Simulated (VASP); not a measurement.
# BaTe (Fm-3m) in VASP: vibrations by perturbation theory with PBEsol

Aim: the vibrations by perturbation theory of BaTe with PBEsol.

Everything below comes from runs of VASP 6.6.1. Logs are shortened: lines on timing, memory, paths and dates and some standing lists are left out, and cuts for length are marked.

### 1 The cell of the first run

Symmetry: Fm-3m, No. 225, cubic system. The conventional cell has a = 6.820 Å, b = 6.820 Å, c = 6.820 Å, α = 90.00°, β = 90.00°, γ = 90.00°. Within 4.5 Å of Ba (site symmetry m-3m) lie 6 Te at 3.41 Å. Te (site symmetry m-3m) has 6 Ba at 3.41 Å within 4.5 Å.

### 2 Vibrations by perturbation theory, PBEsol

Contents of INCAR:

```
PREC = Accurate
ENCUT = 500
EDIFF = 1E-8
ISMEAR = 0
SIGMA = 0.01
LREAL = False
LASPH = True
NELM = 120
ALGO = Normal
ISIF = 2
LWAVE = False
LCHARG = False
GGA = PS
IBRION = 8
NSW = 1
GGA_COMPAT = False
```

Contents of KPOINTS:

```
regular mesh
0
Gamma
  4 4 4
```

Contents of POSCAR:

```
BaTe
1.0
    0.0000000000      3.4100000000      3.4100000000
    3.4100000000      0.0000000000      3.4100000000
    3.4100000000      3.4100000000      0.0000000000
Ba Te
1 1
Direct
    0.0000000000      0.0000000000      0.0000000000
    0.5000000000      0.5000000000      0.5000000000
```

Potentials or basis: VASP PAW PBE potentials, release 64 (Ba_sv, Te).

Command:

```sh
$ cat potpaw_PBE.64/Ba_sv/POTCAR potpaw_PBE.64/Te/POTCAR > POTCAR
$ mpirun -np 1 vasp_std > vasp.out
```

OUTCAR:

```text
PREC = Accurate
   ENCUT = 500
   EDIFF = 1E-8
   ISMEAR = 0
   LREAL = False
   LASPH = True
   NELM = 120
   ISIF = 2
   GGA = PS
   IBRION = 8
   NSW = 1

 ion  position               nearest neighbor table
   1  0.000  0.000  0.000-   2 3.41   2 3.41   2 3.41   2 3.41   2 3.41   2 3.41
   2  0.500  0.500  0.500-   1 3.41   1 3.41   1 3.41   1 3.41   1 3.41   1 3.41

  LATTYP: Found a face centered cubic cell.
 ALAT       =     6.8200000000

  Lattice vectors:

 A1 = (   0.0000000000,   3.4100000000,   3.4100000000)
 A2 = (   3.4100000000,   0.0000000000,   3.4100000000)
 A3 = (   3.4100000000,   3.4100000000,   0.0000000000)

Analysis of symmetry for initial positions (statically):
=====================================================================
 Subroutine PRICEL returns:
 Original cell was already a primitive cell.

 Routine SETGRP: Setting up the symmetry group for a
 face centered cubic supercell.

 Subroutine GETGRP returns: Found 48 space group operations
 (whereof 48 operations were pure point group operations)
 out of a pool of 48 trial point group operations.

The static configuration has the point symmetry O_h .

Analysis of symmetry for dynamics (positions and initial velocities):
=====================================================================
 Subroutine PRICEL returns:
 Original cell was already a primitive cell.

 Routine SETGRP: Setting up the symmetry group for a
 face centered cubic supercell.

 Subroutine GETGRP returns: Found 48 space group operations
 (whereof 48 operations were pure point group operations)
 out of a pool of 48 trial point group operations.

The dynamic configuration has the point symmetry O_h .

 Subroutine INISYM returns: Found 48 space group operations
 (whereof 48 operations are pure point group operations),
 and found     1 'primitive' translations

----------------------------------------------------------------------------------------

                                     Primitive cell

  volume of cell :      79.3036

  direct lattice vectors                    reciprocal lattice vectors
     0.000000000  3.410000000  3.410000000    -0.146627566  0.146627566  0.146627566
     3.410000000  0.000000000  3.410000000     0.146627566 -0.146627566  0.146627566
     3.410000000  3.410000000  0.000000000     0.146627566  0.146627566 -0.146627566

  length of vectors
     4.822468248  4.822468248  4.822468248     0.253966394  0.253966394  0.253966394

  position of ions in fractional coordinates (direct lattice)
     0.000000000  0.000000000  0.000000000
     0.500000000  0.500000000  0.500000000

  ion indices of the primitive-cell ions
   primitive index   ion index
                 1           1
                 2           2

----------------------------------------------------------------------------------------

 KPOINTS: regular mesh

Automatic generation of k-mesh.
 Grid dimensions read from file:
 generate k-points for:    4    4    4

 Generating k-lattice:

  Cartesian coordinates                     Fractional coordinates (reciprocal lattice)
    -0.036656891  0.036656891  0.036656891     0.250000000  0.000000000  0.000000000
     0.036656891 -0.036656891  0.036656891     0.000000000  0.250000000  0.000000000
     0.036656891  0.036656891 -0.036656891     0.000000000  0.000000000  0.250000000

  Length of vectors
     0.063491599  0.063491599  0.063491599
[... 65 lines left out ...]
   IVDW    =     0    specifies the selected vdW correction
   LEPSILON=     F    determine dielectric tensor
   LRPA    =     F    only Hartree local field effects (RPA)
 non-spin polarized calculation
 Gauss-broadening in eV      SIGMA  =   0.01
  energy-cutoff  :      500.00
  volume of cell :       79.30
 maximum number of plane-waves:      2044
   NGX = 17   NGY = 17   NGZ = 17

--------------------------------------- Ionic step        1  -------------------------------------------

 number of electron      16.0000000 magnetization

 Free energy of the ion-electron system (eV)
  ---------------------------------------------------
  ext. energy  EPLUGINS =         0.00000000
  ---------------------------------------------------
  free energy    TOTEN  =        -9.14041491 eV

  energy without entropy =       -9.14041491  energy(sigma->0) =       -9.14041491

 E-fermi :   2.7415     XC(G=0):  -8.7253

 val. band max:        2.6815267098   @ k =   0.0000   0.0000   0.0000
 cond. band min:       3.9085747036   @ k =   0.5000   0.5000   0.0000
 fundamental gap:      1.2270479939
 Fermi energy:         2.7414685753

 k-point     1 :       0.0000    0.0000    0.0000
  band No.  band energies     occupation
      1     -24.1290      2.00000
      2      -9.2881      2.00000
      3      -9.2881      2.00000
      4      -9.2881      2.00000
      5      -7.0801      2.00000
      6       2.6815      2.00000
      7       2.6815      2.00000
      8       2.6815      2.00000
      9       5.4686      0.00000
     10       5.4686      0.00000
     11       5.4686      0.00000
     12       5.7420      0.00000
[... 93 lines left out ...]
      1     -24.1012      2.00000
      2      -9.5219      2.00000
      3      -9.4964      2.00000
      4      -9.4964      2.00000
      5      -6.5437      2.00000
      6       1.2236      2.00000
      7       1.6675      2.00000
      8       1.6675      2.00000
      9       6.1316      0.00000
     10       6.1316      0.00000
     11       7.6670      0.00000
     12       8.0853      0.00000

------------------------ aborting loop because EDIFF is reached ----------------------------------------

  FORCE on cell =-STRESS in cart. coord.  units (eV):
  Direction    XX          YY          ZZ          XY          YZ          ZX
  --------------------------------------------------------------------------------------
  -------------------------------------------------------------------------------------
  Total        1.2296218      1.2296218      1.2296218      0.0000000      0.0000000     -0.0000000
  in kB       24.8421395     24.8421395     24.8421395      0.0000000      0.0000000     -0.0000000
  external PRESSURE =      24.8421395 kB  Pullay stress =       0.0000000 kB

 VOLUME and BASIS-vectors are now :
 -----------------------------------------------------------------------------
  energy-cutoff  :      500.00
  volume of cell :       79.30
      direct lattice vectors                 reciprocal lattice vectors
     0.000000000  3.410000000  3.410000000    -0.146627566  0.146627566  0.146627566
     3.410000000  0.000000000  3.410000000     0.146627566 -0.146627566  0.146627566
     3.410000000  3.410000000  0.000000000     0.146627566  0.146627566 -0.146627566

 POSITION                                       TOTAL-FORCE (eV/Angst)
 -----------------------------------------------------------------------------------
      0.00000      0.00000      0.00000         0.000000      0.000000      0.000000
      3.41000      3.41000      3.41000        -0.000000     -0.000000     -0.000000
 -----------------------------------------------------------------------------------
    total drift:                                0.000000      0.000000      0.000000

  FREE ENERGIE OF THE ION-ELECTRON SYSTEM (eV)
  ---------------------------------------------------
  free  energy   TOTEN  =        -9.1404149079 eV

  energy  without entropy=       -9.1404149079  energy(sigma->0) =       -9.14041491

[... ionic steps 2 to 3 ...]

--------------------------------------- Ionic step        4  -------------------------------------------

------------------------ aborting loop because EDIFF is reached ----------------------------------------

[... ionic steps 5 to 6 ...]

--------------------------------------- Ionic step        7  -------------------------------------------

 Free energy of the ion-electron system (eV)
  ---------------------------------------------------
  ---------------------------------------------------
  free energy    TOTEN  =        -0.05239970 eV

  energy without entropy =       -0.05239970

------------------------ aborting loop because EDIFF is reached ----------------------------------------

 INTERNAL STRAIN TENSOR  FOR ION    2  DIRECTION 1   (eV/Angst):
 -----------------------------------------------------------------------------
    -0.02554  0.00000 -0.00000
    -0.00000  0.00530 -0.00000
     0.00000 -0.00000  0.00530

 INTERNAL STRAIN TENSOR FOR ION    2 for displacements in x,y,z  (eV/Angst):
          X           Y           Z          XY          YZ          ZX
  --------------------------------------------------------------------------------
  x     0.00000     0.00000     0.00000     0.00000     0.00000     0.00000
  y     0.00000     0.00000     0.00000     0.00000     0.00000     0.00000
  z     0.00000     0.00000     0.00000     0.00000     0.00000     0.00000

 SECOND DERIVATIVES (NOT SYMMETRIZED)
 ------------------------------------
               1X          1Y          1Z          2X          2Y          2Z
  1X    -2.658112    0.000000    0.000000    2.658112    0.000000    0.000000
  1Y     0.000000   -2.658112    0.000000    0.000000    2.658112    0.000000
  1Z     0.000000    0.000000   -2.658112    0.000000    0.000000    2.658112
  2X     2.656928    0.000000    0.000000   -2.656928    0.000000    0.000000
  2Y     0.000000    2.656928    0.000000    0.000000   -2.656928    0.000000
  2Z     0.000000    0.000000    2.656928    0.000000    0.000000   -2.656928

 Eigenvectors and eigenvalues of the dynamical matrix
 ----------------------------------------------------

   1 f  =    3.133625 THz    19.689148 2PiTHz  104.526487 cm-1    12.959627 meV
             X         Y         Z           dx          dy          dz
      0.000000  0.000000  0.000000     0.000000    0.000000   -0.694085
      3.410000  3.410000  3.410000     0.000000    0.000000    0.719894
[... 21 lines left out ...]
   6 f/i=    0.000349 THz     0.002191 2PiTHz    0.011634 cm-1     0.001442 meV
             X         Y         Z           dx          dy          dz
      0.000000  0.000000  0.000000     0.674980    0.000000    0.250296
      3.410000  3.410000  3.410000     0.650782    0.000000    0.241323

--------------------------------------------------------------------------------------------------------

 ELASTIC MODULI CONTR FROM IONIC RELAXATION (kBar)
 Direction    XX          YY          ZZ          XY          YZ          ZX
 --------------------------------------------------------------------------------
 XX           0.0000      0.0000      0.0000      0.0000      0.0000      0.0000
 YY           0.0000      0.0000      0.0000      0.0000      0.0000      0.0000
 ZZ           0.0000      0.0000      0.0000      0.0000      0.0000      0.0000
 XY           0.0000      0.0000      0.0000      0.0000      0.0000      0.0000
 YZ           0.0000      0.0000      0.0000      0.0000      0.0000      0.0000
 ZX           0.0000      0.0000      0.0000      0.0000      0.0000      0.0000
 --------------------------------------------------------------------------------
```

It took 88 s on 1 thread of AMD EPYC 7R13 (Zen 3), shared host; peak memory 0.22 GiB.

What came out:

| Quantity | Value |
| --- | --- |
| Highest phonon frequency at Γ, LO-TO splitting left out | 105 cm⁻¹ |

Phonon frequencies in cm⁻¹ (negative: imaginary):
| q point | frequencies |
| --- | --- |
| (0.000, 0.000, 0.000) | 0 0 0 105 105 105 |

Caveat: the k points lie up to 0.40 Å⁻¹ apart; the cell stands under pressure or tension, which shifts response properties; the PAW data sets were made with another functional, which shifts forces and pressure a little; spin-orbit coupling is left out, which moves the levels of the heavy elements.
